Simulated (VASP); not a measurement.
Input of a VASP 6.6.1 run:

Contents of INCAR:

```
SYSTEM = SrTe
  PREC = Accurate
  ENCUT = 400
  EDIFF = 1E-8
  ISMEAR = -1
  SIGMA = 0.01
  LREAL = .FALSE.
  LASPH = .TRUE.
  NELM = 120
  ALGO = Normal
  ISIF = 2
  LWAVE = .FALSE.
  LCHARG = .FALSE.
  GGA = PE
  LEFG = .TRUE.
  NBANDS = 15
  GGA_COMPAT = .FALSE.
```

Contents of KPOINTS:

```
Automatic mesh
0
G
  7 7 7
  0 0 0
```

Contents of POSCAR:

```
SrTe
1.0
    0.0000000000      3.3558353104      3.3558353104
    3.3558353104      0.0000000000      3.3558353104
    3.3558353104      3.3558353104      0.0000000000
Sr Te
1 1
Direct
    0.0000000000      0.0000000000      0.0000000000
    0.5068817441      0.5068817441      0.5068817441
```

Potentials or basis: VASP PAW PBE potentials, release 64 (Sr_sv, Te).

Command:

```bash
$ cat potpaw_PBE.64/Sr_sv/POTCAR potpaw_PBE.64/Te/POTCAR > POTCAR
$ mpirun -np 1 vasp_std > vasp.out
```

Predict the band gap on the k mesh.

1.82 eV (least direct gap 2.53 eV).

Predict the pressure.

0.2 GPa.

Electric field gradients, principal values (V/Å²):
| atom | least | middle | greatest (by size) |
| --- | --- | --- | --- |
| 1 Sr | -0.368 | -0.368 | 0.736 |
| 2 Te | -0.373 | -0.373 | 0.747 |

Caveat: the cell differs from its parent crystal (atom 2 (Te) moved by [0.046188, 0.046188, 0.046188] A); without QUAD_EFG the Cq values of the log hold for a quadrupole moment of 1 mb, not for the nuclei; spin-orbit coupling is left out, which moves the levels of the heavy elements. A k mesh can miss the band edges.

The VASP run behind this (2 atoms in its input) took 22 s of wall time on one MPI rank of Intel Xeon Platinum 8488C (Sapphire Rapids). The host was shared, so the time is rough.
